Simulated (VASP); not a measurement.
# GaBiSe4 (F-43m) in VASP: notebook, part 2 of 2

VASP 6.6.1.

**4. Single point, PBE**

This run uses another cell than the first one, of 23.85 Å³/atom.

Input file INCAR:

```
PREC     = Accurate       # precision mode
ENCUT    = 500            # plane-wave cutoff, eV
EDIFF    = 1E-6           # SCF threshold, eV
ISMEAR   = 0              # smearing method
SIGMA    = 0.15           # smearing width, eV
LREAL    = False          # projectors in reciprocal space
LASPH    = True           # aspherical terms in the spheres
NELM     = 120            # most SCF steps
ALGO     = Normal         # electronic algorithm
ISIF     = 2              # what is computed and relaxed
LWAVE    = False          # write WAVECAR
LCHARG   = False          # write CHGCAR
GGA      = PE             # functional
NBANDS   = 35             # bands
GGA_COMPAT= False
```

Input file KPOINTS:

```
regular mesh
0
Gamma
  3 3 3
```

Input file POSCAR:

```
GaBiSe4
1.0
    0.0000000000      4.1516253621      4.1516253621
    4.1516253621      0.0000000000      4.1516253621
    4.1516253621      4.1516253621      0.0000000000
Ga Bi Se
1 1 4
Direct
    0.5000000000      0.5000000000      0.5000000000
    0.7500000000      0.7500000000      0.7500000000
    0.1205284756      0.1205284756      0.1205284756
    0.6384145733      0.1205284756      0.1205284756
    0.1205284756      0.6384145733      0.1205284756
    0.1205284756      0.1205284756      0.6384145733
```

Potentials or basis: VASP PAW PBE potentials, release 64 (Ga_d, Bi_d, Se).

Launch:

```
$ cat potpaw_PBE.64/Ga_d/POTCAR potpaw_PBE.64/Bi_d/POTCAR potpaw_PBE.64/Se/POTCAR > POTCAR
$ mpirun -np 1 vasp_std > vasp.out
```

OUTCAR:

```text
PREC = Accurate
   ENCUT = 500
   EDIFF = 1E-6
   ISMEAR = 0
   LREAL = False
   LASPH = True
   NELM = 120
   ISIF = 2
   GGA = PE

 ion  position               nearest neighbor table
   1  0.500  0.500  0.500-
   2  0.750  0.750  0.750-
   3  0.121  0.121  0.121-
   4  0.638  0.121  0.121-
   5  0.121  0.638  0.121-
   6  0.121  0.121  0.638-

  LATTYP: Found a face centered cubic cell.
 ALAT       =     8.3032507242

  Lattice vectors:

 A1 = (   0.0000000000,   4.1516253621,   4.1516253621)
 A2 = (   4.1516253621,   0.0000000000,   4.1516253621)
 A3 = (   4.1516253621,   4.1516253621,   0.0000000000)

Analysis of symmetry for initial positions (statically):
=====================================================================
 Subroutine PRICEL returns:
 Original cell was already a primitive cell.

 Routine SETGRP: Setting up the symmetry group for a
 face centered cubic supercell.

 Subroutine GETGRP returns: Found 24 space group operations
 (whereof 24 operations were pure point group operations)
 out of a pool of 48 trial point group operations.

The static configuration has the point symmetry T_d .

Analysis of symmetry for dynamics (positions and initial velocities):
=====================================================================
 Subroutine PRICEL returns:
 Original cell was already a primitive cell.

 Routine SETGRP: Setting up the symmetry group for a
 face centered cubic supercell.

 Subroutine GETGRP returns: Found 24 space group operations
 (whereof 24 operations were pure point group operations)
 out of a pool of 48 trial point group operations.

The dynamic configuration has the point symmetry T_d .

 Subroutine INISYM returns: Found 24 space group operations
 (whereof 24 operations are pure point group operations),
 and found     1 'primitive' translations
[... 100 lines left out ...]
   IMIX   =      4    mixing-type and parameters
     AMIX     =   0.40;   BMIX     =  1.00
     AMIX_MAG =   1.60;   BMIX_MAG =  1.00
  volume/ion in A,a.u.               =      23.85       160.96
  Fermi-wavevector in a.u.,A,eV,Ry     =   1.168193  2.207564 18.567517  1.364674
  Thomas-Fermi vector in A             =   2.304683
   LORBIT       =      0    0 simple, 1 ext, 2 COOP (PROOUT), +10 PAW based schemes
   GGA     = PE    functional components
   LHFCALC =     F    Hartree Fock is set to
   AEXX    =    0.0000 exact exchange contribution
   IVDW    =     0    specifies the selected vdW correction
   LEPSILON=     F    determine dielectric tensor
   LRPA    =     F    only Hartree local field effects (RPA)
 non-spin polarized calculation
 Gauss-broadening in eV      SIGMA  =   0.15
  energy-cutoff  :      500.00
  volume of cell :      143.11
 maximum number of plane-waves:      3695
 NGX is ok and might be reduce to    48

 number of electron      51.9999987 magnetization

 Free energy of the ion-electron system (eV)
  ---------------------------------------------------
  ext. energy  EPLUGINS =         0.00000000
  ---------------------------------------------------
  free energy    TOTEN  =       -18.45783396 eV

  energy without entropy =      -18.42149333  energy(sigma->0) =      -18.43966364

 E-fermi :   5.4044     XC(G=0): -10.1270

 val. band max:        5.3395157789   @ k =  -0.3333   0.3333   0.0000
 cond. band min:       5.6502059169   @ k =   0.3333   0.3333   0.0000
 fundamental gap:      0.3106901380
 Fermi energy:         5.4043724933

 k-point     1 :       0.0000    0.0000    0.0000
  band No.  band energies     occupation
      1     -18.1470      2.00000
      2     -18.1470      2.00000
      3     -18.1470      2.00000
      4     -18.1372      2.00000
      5     -18.1372      2.00000
      6     -10.0872      2.00000
[... 141 lines left out ...]
     34       8.8592      0.00000
     35      12.3398      0.00000

------------------------ aborting loop because EDIFF is reached ----------------------------------------

  FORCE on cell =-STRESS in cart. coord.  units (eV):
  Direction    XX          YY          ZZ          XY          YZ          ZX
  --------------------------------------------------------------------------------------
  -------------------------------------------------------------------------------------
  Total        0.2054951      0.2054951      0.2054951      0.0000000     -0.0000000      0.0000000
  in kB        2.3005283      2.3005283      2.3005283      0.0000000     -0.0000000      0.0000000
  external PRESSURE =       2.3005283 kB  Pullay stress =       0.0000000 kB

 VOLUME and BASIS-vectors are now :
 -----------------------------------------------------------------------------
  energy-cutoff  :      500.00
  volume of cell :      143.11
      direct lattice vectors                 reciprocal lattice vectors
     0.000000000  4.151625362  4.151625362    -0.120434759  0.120434759  0.120434759
     4.151625362  0.000000000  4.151625362     0.120434759 -0.120434759  0.120434759
     4.151625362  4.151625362  0.000000000     0.120434759  0.120434759 -0.120434759

 POSITION                                       TOTAL-FORCE (eV/Angst)
 -----------------------------------------------------------------------------------
      4.15163      4.15163      4.15163         0.000000      0.000000      0.000000
      6.22744      6.22744      6.22744         0.000000      0.000000      0.000000
      1.00078      1.00078      1.00078        -0.005012     -0.005012     -0.005012
      1.00078      3.15085      3.15085        -0.005012      0.005012      0.005012
      3.15085      1.00078      3.15085         0.005012     -0.005012      0.005012
      3.15085      3.15085      1.00078         0.005012      0.005012     -0.005012
 -----------------------------------------------------------------------------------
    total drift:                               -0.000000     -0.000000     -0.000000

  FREE ENERGIE OF THE ION-ELECTRON SYSTEM (eV)
  ---------------------------------------------------
  free  energy   TOTEN  =       -18.4578339595 eV

  energy  without entropy=      -18.4214933285  energy(sigma->0) =      -18.43966364
```

Wall time 43 s (1 thread of Intel Xeon 8481C, shared host); peak memory 0.31 GiB.

Results:

| Quantity | Value |
| --- | --- |
| Free energy | -18.4578 eV |
| Pressure | 0.2 GPa |
| Largest force | 0.009 eV/Å |
| Band gap on the k mesh | zero (bands 26 and 27 overlap by 1.16 eV) |

Forces on the atoms (eV/Å):
```
Ga   0.000  0.000  0.000
Bi   0.000  0.000  0.000
Se  -0.005 -0.005 -0.005
Se  -0.005  0.005  0.005
Se   0.005 -0.005  0.005
Se   0.005  0.005 -0.005
```

Levels at points of the mesh, in eV from the Fermi level:
| k point | band 21 | band 22 | band 23 | band 24 | band 25 | band 26 | band 27 | band 28 | band 29 | band 30 |
| --- | --- | --- | --- | --- | --- | --- | --- | --- | --- | --- |
| (0.00, 0.00, 0.00) | -3.58 | -3.58 | -1.29 | -1.29 | -1.29 | 1.10 | 1.10 | 1.10 | 1.81 | 1.81 |

Caveat: the k points lie up to 0.44 Å⁻¹ apart, too coarse for converged energies and pressures of a metal; spin-orbit coupling is left out, which moves the levels of the heavy elements.

**5. Relaxation of cell and atoms, PBE**

This run uses another cell than the first one, of 25.13 Å³/atom.

Input file INCAR:

```
SYSTEM = GaBiSe4
ALGO = Normal
EDIFF = 1E-7
EDIFFG = -0.08
ENCUT = 500
GGA = PE
GGA_COMPAT = .FALSE.
IBRION = 2
ISIF = 3
ISMEAR = 0
LASPH = .TRUE.
LCHARG = .FALSE.
LREAL = .FALSE.
LWAVE = .FALSE.
NELM = 120
NELMIN = 4
NSW = 36
PREC = Accurate
SIGMA = 0.15
```

Input file KPOINTS:

```
k-points
0
G
  3 3 3
  0 0 0
```

Input file POSCAR:

```
GaBiSe4
1.0
    0.0000000000      4.2244763500      4.2244763500
    4.2244763500      0.0000000000      4.2244763500
    4.2244763500      4.2244763500      0.0000000000
Ga Bi Se
1 1 4
Direct
    0.5000000000      0.5000000000      0.5000000000
    0.7500000000      0.7500000000      0.7500000000
    0.1242427200      0.1242427200      0.1242427200
    0.6272718300      0.1242427200      0.1242427200
    0.1242427200      0.6272718300      0.1242427200
    0.1242427200      0.1242427200      0.6272718300
```

Launch:

```
$ cat potpaw_PBE.64/Ga_d/POTCAR potpaw_PBE.64/Bi_d/POTCAR potpaw_PBE.64/Se/POTCAR > POTCAR
$ mpirun -np 1 vasp_std > vasp.out
```

Wall time 2.4 min (1 thread of Intel Xeon 8481C, shared host); peak memory 0.34 GiB.

Results (log left out):

```
Free energy                           : -18.4586 eV
Relaxed volume                        : 23.85 Å³/atom
Relaxed cell                          : a = 5.871 Å, b = 5.871 Å, c = 5.871 Å, α = 60.00°, β = 60.00°, γ = 60.00°
Space group after relaxing (to 0.1 Å) : F-43m (No. 216)
Energy gained by relaxing             : 15.2 meV/atom
Ionic steps                           : 5
Pressure after relaxing               : 0.2 GPa
Largest force after relaxing          : 0.028 eV/Å
Band gap on the k mesh                : zero (bands 26 and 27 overlap by 1.16 eV)
```

Forces on the atoms (eV/Å):
```
Ga   0.000  0.000  0.000
Bi   0.000  0.000  0.000
Se  -0.016 -0.016 -0.016
Se  -0.016  0.016  0.016
Se   0.016 -0.016  0.016
Se   0.016  0.016 -0.016
```

The path:
```tsv
step	energy change (eV)	largest force (eV/Å)	pressure (GPa)	volume (Å³)
1	0.0000	0.2300	-2.50	150.78
2	-0.0704	0.1944	0.34	142.38
3	-0.0706	0.1970	0.17	142.79
4	-0.0780	0.1692	0.17	142.87
5	-0.0912	0.0280	0.22	143.09
```

Final structure:
```xyz
6
Lattice="0.0000 4.1514 4.1514 4.1514 0.0000 4.1514 4.1514 4.1514 0.0000" Properties=species:S:1:pos:R:3 pbc="T T T"
Ga    4.1514    4.1514    4.1514
Bi    6.2271    6.2271    6.2271
Se    1.0024    1.0024    1.0024
Se    1.0024    3.1490    3.1490
Se    3.1490    1.0024    3.1490
Se    3.1490    3.1490    1.0024
```

Levels at points of the mesh, in eV from the Fermi level:
```tsv
k point	band 22	band 23	band 24	band 25	band 26	band 27	band 28	band 29
(0.00, 0.00, 0.00)	-3.58	-1.29	-1.29	-1.29	1.10	1.10	1.10	1.81
```

Caveat: the k points lie up to 0.44 Å⁻¹ apart in the final cell, too coarse for converged energies and pressures of a metal; spin-orbit coupling is left out, which moves the levels of the heavy elements.

**6. Relaxation of cell and atoms, PBE**

This run uses another cell than the first one, of 25.17 Å³/atom.

Input file INCAR:

```
SYSTEM = GaBiSe4
PREC = Accurate
ENCUT = 500
EDIFF = 1E-7
ISMEAR = 0
SIGMA = 0.15
LREAL = .False.
LASPH = .True.
NELM = 120
ALGO = Normal
ISIF = 3
LWAVE = .False.
LCHARG = .False.
GGA = PE
IBRION = 2
NSW = 36
EDIFFG = -0.08
GGA_COMPAT = .False.
NELMIN = 4
```

Input file KPOINTS:

```
Automatic mesh
0
Gamma
  3 3 3
  0 0 0
```

Input file POSCAR:

```
GaBiSe4
1.0
    0.0000000000      4.2265970000      4.2265970000
    4.2265970000      0.0000000000      4.2265970000
    4.2265970000      4.2265970000      0.0000000000
Ga Bi Se
1 1 4
Direct
    0.7500000000      0.7500000000      0.7500000000
    0.0000000000      0.0000000000      0.0000000000
    0.8735120000      0.3754960000      0.3754960000
    0.3754960000      0.3754960000      0.3754960000
    0.3754960000      0.8735120000      0.3754960000
    0.3754960000      0.3754960000      0.8735120000
```

Potentials or basis: VASP PAW PBE potentials, release 64 (Ga_d, Bi_d, Se).

Launch:

```
$ cat potpaw_PBE.64/Ga_d/POTCAR potpaw_PBE.64/Bi_d/POTCAR potpaw_PBE.64/Se/POTCAR > POTCAR
$ mpirun -np 1 vasp_std > vasp.out
```

OUTCAR:

```text
SYSTEM = GaBiSe4
   PREC = Accurate
   ENCUT = 500
   EDIFF = 1E-7
   ISMEAR = 0
   LREAL = .False.
   LASPH = .True.
   NELM = 120
   ISIF = 3
   GGA = PE
   IBRION = 2
   NSW = 36
   EDIFFG = -0.08
   NELMIN = 4

 ion  position               nearest neighbor table
   1  0.750  0.750  0.750-
   2  0.000  0.000  0.000-
   3  0.874  0.375  0.375-
   4  0.375  0.375  0.375-
   5  0.375  0.874  0.375-
   6  0.375  0.375  0.874-

  LATTYP: Found a face centered cubic cell.
 ALAT       =     8.4531940000

  Lattice vectors:

 A1 = (   0.0000000000,   4.2265970000,   4.2265970000)
 A2 = (   4.2265970000,   0.0000000000,   4.2265970000)
 A3 = (   4.2265970000,   4.2265970000,   0.0000000000)

Analysis of symmetry for initial positions (statically):
=====================================================================
 Subroutine PRICEL returns:
 Original cell was already a primitive cell.

 Routine SETGRP: Setting up the symmetry group for a
 face centered cubic supercell.

 Subroutine GETGRP returns: Found 24 space group operations
 (whereof 24 operations were pure point group operations)
 out of a pool of 48 trial point group operations.

The static configuration has the point symmetry T_d .

Analysis of symmetry for dynamics (positions and initial velocities):
=====================================================================
[... 130 lines left out ...]
 Gauss-broadening in eV      SIGMA  =   0.15
  energy-cutoff  :      500.00
  volume of cell :      151.01
 maximum number of plane-waves:      3856
 NGX is ok and might be reduce to    48

--------------------------------------- Ionic step        1  -------------------------------------------

 number of electron      52.0000008 magnetization

 Free energy of the ion-electron system (eV)
  ---------------------------------------------------
  ext. energy  EPLUGINS =         0.00000000
  ---------------------------------------------------
  free energy    TOTEN  =       -18.34612747 eV

  energy without entropy =      -18.28913876  energy(sigma->0) =      -18.31763312

 E-fermi :   4.8587     XC(G=0):  -9.8866

 val. band max:        4.8227047450   @ k =  -0.3333   0.3333   0.0000
 cond. band min:       4.9999671504   @ k =  -0.3333   0.3333   0.0000
 fundamental gap:      0.1772624054
 Fermi energy:         4.8586964907

 k-point     1 :       0.0000    0.0000    0.0000
  band No.  band energies     occupation
      1     -18.8329      2.00000
      2     -18.8329      2.00000
      3     -18.8329      2.00000
      4     -18.8261      2.00000
      5     -18.8261      2.00000
      6     -10.2396      2.00000
[... 284 lines left out ...]
--------------------------------------- Ionic step        5  -------------------------------------------

 number of electron      51.9999988 magnetization

 Free energy of the ion-electron system (eV)
  ---------------------------------------------------
  ext. energy  EPLUGINS =         0.00000000
  ---------------------------------------------------
  free energy    TOTEN  =       -18.45644101 eV

  energy without entropy =      -18.41623300  energy(sigma->0) =      -18.43633700

 E-fermi :   5.4284     XC(G=0): -10.1381

 val. band max:        5.3682433892   @ k =  -0.3333   0.3333   0.0000
 cond. band min:       5.6450811181   @ k =  -0.3333   0.3333   0.0000
 fundamental gap:      0.2768377289
 Fermi energy:         5.4284457537

 k-point     1 :       0.0000    0.0000    0.0000
  band No.  band energies     occupation
      1     -18.1446      2.00000
      2     -18.1446      2.00000
      3     -18.1446      2.00000
      4     -18.1353      2.00000
      5     -18.1353      2.00000
      6     -10.0503      2.00000
[... 158 lines left out ...]
  FREE ENERGIE OF THE ION-ELECTRON SYSTEM (eV)
  ---------------------------------------------------
  free  energy   TOTEN  =       -18.4564410096 eV

  energy  without entropy=      -18.4162329991  energy(sigma->0) =      -18.43633700

 reached required accuracy - stopping structural energy minimisation
```

Wall time 3.4 min (1 thread of Intel Xeon 8481C, shared host); peak memory 0.34 GiB.

Results:

| Property | Result |
| --- | --- |
| Free energy | -18.4564 eV |
| Relaxed volume | 23.80 Å³/atom |
| Relaxed cell | a = 5.867 Å, b = 5.867 Å, c = 5.867 Å, α = 60.00°, β = 60.00°, γ = 60.00° |
| Space group after relaxing (to 0.1 Å) | F-43m (No. 216) |
| Energy gained by relaxing | 18.4 meV/atom |
| Ionic steps | 5 |
| Pressure after relaxing | 0.3 GPa |
| Largest force after relaxing | 0.076 eV/Å |
| Band gap on the k mesh | zero (bands 26 and 27 overlap by 1.16 eV) |

Forces on the atoms (eV/Å):
```
Ga   0.000  0.000  0.000
Bi   0.000  0.000  0.000
Se  -0.044  0.044  0.044
Se  -0.044 -0.044 -0.044
Se   0.044 -0.044  0.044
Se   0.044  0.044 -0.044
```

Step by step:
```
step  energy change (eV)  largest force (eV/Å)  pressure (GPa)  volume (Å³)
   1              0.0000                0.2535           -2.57       151.01
   2             -0.0772                0.2320            0.32       142.36
   3             -0.0773                0.2331            0.22       142.61
   4             -0.0880                0.2075            0.22       142.66
   5             -0.1103                0.0764            0.27       142.82
```

Final structure:
```
CELL_PARAMETERS angstrom
0.00000 4.14880 4.14880
4.14880 0.00000 4.14880
4.14880 4.14880 0.00000
ATOMIC_POSITIONS crystal
Ga 0.75000 0.75000 0.75000
Bi 0.00000 0.00000 0.00000
Se 0.88604 0.37132 0.37132
Se 0.37132 0.37132 0.37132
Se 0.37132 0.88604 0.37132
Se 0.37132 0.37132 0.88604
```

Levels at points of the mesh, in eV from the Fermi level:
| k point | band 21 | band 22 | band 23 | band 24 | band 25 | band 26 | band 27 | band 28 | band 29 | band 30 |
| --- | --- | --- | --- | --- | --- | --- | --- | --- | --- | --- |
| (0.00, 0.00, 0.00) | -3.58 | -3.58 | -1.31 | -1.31 | -1.31 | 1.10 | 1.10 | 1.10 | 1.82 | 1.82 |

Caveat: the k points lie up to 0.44 Å⁻¹ apart in the final cell, too coarse for converged energies and pressures of a metal; spin-orbit coupling is left out, which moves the levels of the heavy elements; the relaxation stopped at a loose force limit of 0.08 eV/Å, so its end isn't a converged minimum.

**7. The runs side by side**

```csv
task,cell,gap on the mesh (eV),pressure (GPa),relaxed volume (Å³/atom),largest force (eV/Å)
relaxation of cell and atoms,"relaxed from a = 5.932 Å, angles 60.0°, 6 atoms, atomic positions A",none,0.3,23.80,-
single point,"a = 5.866 Å, angles 60.0°, 6 atoms, atomic positions B",none,0.4,-,0.01
single point,"a = 5.871 Å, angles 60.0°, 6 atoms, atomic positions B",none,0.2,-,0.01
relaxation of cell and atoms,"relaxed from a = 5.974 Å, angles 60.0°, 6 atoms, atomic positions C",none,0.2,23.85,0.03
relaxation of cell and atoms,"relaxed from a = 5.977 Å, angles 60.0°, 6 atoms, atomic positions D",none,0.3,23.80,0.08
```

Alike in all rows: level PBE; potentials or basis VASP PAW PBE potentials, release 64 (Ga_d, Bi_d, Se); no spin polarisation; k mesh 3 × 3 × 3; cutoff (eV) 500; smearing gaussian 0.15 eV.

Caveats: all runs use coarse meshes; spin-orbit coupling is left out, which moves the levels of the heavy elements; the relaxation stopped at a loose force limit of 0.08 eV/Å, so its end isn't a converged minimum (at least some runs).

Absolute energies hang on the potentials; compare differences alone.

The gap in the log of VASP goes by the Fermi energy; the results here count the filled bands.